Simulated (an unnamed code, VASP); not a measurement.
Two plane-wave programs on PtSe2

The input POSCAR:

```
PtSe2
1.0
    3.7240000000      0.0000000000      0.0000000000
   -1.8620000000      3.2250786037      0.0000000000
    0.0000000000      0.0000000000      5.0620000000
Pt Se
1 2
Direct
    0.0000000000      0.0000000000      0.0000000000
    0.6666666667      0.3333333333      0.7500000000
    0.3333333333      0.6666666667      0.2500000000
```

Contents of INCAR.step1:

```
PREC = Accurate ; ENCUT = 600
ISMEAR = -1 ; SIGMA = 0.05
LREAL = False ; LASPH = True
NELM = 150 ; LMAXMIX = 4
LDAU = True ; LDAUTYPE = 2
LDAUL = 2 -1 ; LDAUU = 6 0
LDAUJ = 0 0 ; GGA = PE
ALGO = Normal ; EDIFF = 1E-4
LWAVE = True ; LCHARG = False
```

File INCAR.step2:

```
PREC = Accurate ; ENCUT = 600
EDIFF = 1E-6 ; ISMEAR = -1
SIGMA = 0.05 ; LREAL = False
LASPH = True ; NELM = 150
ALGO = Normal ; ISIF = 3
LWAVE = False ; LCHARG = False
LMAXMIX = 4 ; LDAU = True
LDAUTYPE = 2 ; LDAUL = 2 -1
LDAUU = 6 0 ; LDAUJ = 0 0
LDAUPRINT = 1 ; METAGGA = R2SCAN
LMIXTAU = True ; IBRION = 2
NSW = 60 ; EDIFFG = -0.01
ISTART = 1
```

Contents of KPOINTS:

```
regular mesh
0
Gamma
  8 8 5
```

Contents of input.yaml:

```yaml
crystal:
  lattice:
    - [3.724, 0.0, 0.0]
    - [-1.862, 3.2250786037, 0.0]
    - [0.0, 0.0, 5.062]
  atoms:
    - { symbol: Pt, position: [0.0, 0.0, 0.0] }
    - { symbol: Se, position: [0.6666666667, 0.3333333333, 0.75] }
    - { symbol: Se, position: [0.3333333333, 0.6666666667, 0.25] }
hamiltonian:
  xc: r2scan
  pseudopotentials: { kind: paw }
  hubbard: { sites: [{ species: Pt, l: d, u_eff: 6.0 }] }
kpoints:
  mp_grid: { grid: [8, 8, 5] }
scf:
  occupations: { method: fermi_dirac, width: 0.05 }
output:
  forces: true
  stress: true
  write_density: true
  write_potential: true
  elf: true
  volumetric_format: npy
relax:
  f_tol: 0.01
  max_steps: 40
  cell: { stress_tol: 0.05 }
```

Alike in both runs: task relaxation of cell and atoms; functional r2SCAN; k mesh 8 × 8 × 5; occupations fermi-dirac, width 0.05 eV; no spin polarisation; Hubbard terms Pt d U = 6.0 eV.

```csv
,VASP,unnamed code
version,VASP 6.6.1,unnamed code
potentials or method,"VASP PAW PBE potentials, release 64 (Pt, Se)",unnamed-code PAW
plane-wave cutoff (eV),600,500
valence electrons in the cell,22,50
```

The unnamed code gave:

- gap on the k mesh at the Fermi level, each at its own relaxed structure (eV): 0.33
- relaxed volume (Å³/atom): 22.88
- relaxed length of the cell vector where the two differ most in proportion (Å): 5.721

Q: What did VASP give for the same quantities?

A: gap on the k mesh at the Fermi level, each at its own relaxed structure (eV): 0.64; relaxed volume (Å³/atom): 23.14; relaxed length of the cell vector where the two differ most in proportion (Å): 5.976.

VASP's potentials were made for PBE, not for r2SCAN. The programs project onto different local orbitals, so the same U acts differently, and such runs can settle in different states. VASP's potentials hold 22 valence electrons a cell and the unnamed code's 50, so a difference there can come from the potentials and not from the codes.

Neither program's run includes spin-orbit coupling. Noted on the unnamed code's run: odd divisions of the mesh miss points on the zone boundary, where band edges often lie, so the gap on the mesh can be too wide; the plane-wave basis is chosen anew once the cell has moved, so the energies of steps on either side of that aren't comparable.

Run times:

- unnamed code: 44 s of wall time on 2 threads of an Intel Xeon at 2.6 GHz (Ice Lake), started by `dft run input.yaml --threads 2 --pin off --max-ram 5120MiB --backend cpu --events-out ev --progress --plain --runs-dir out`.

Each time is that of a single run on a shared host, so it is rough. The unnamed code's time covers its whole relaxation, of 10 steps. The unnamed code was a development build. These times show the scale of the cost.
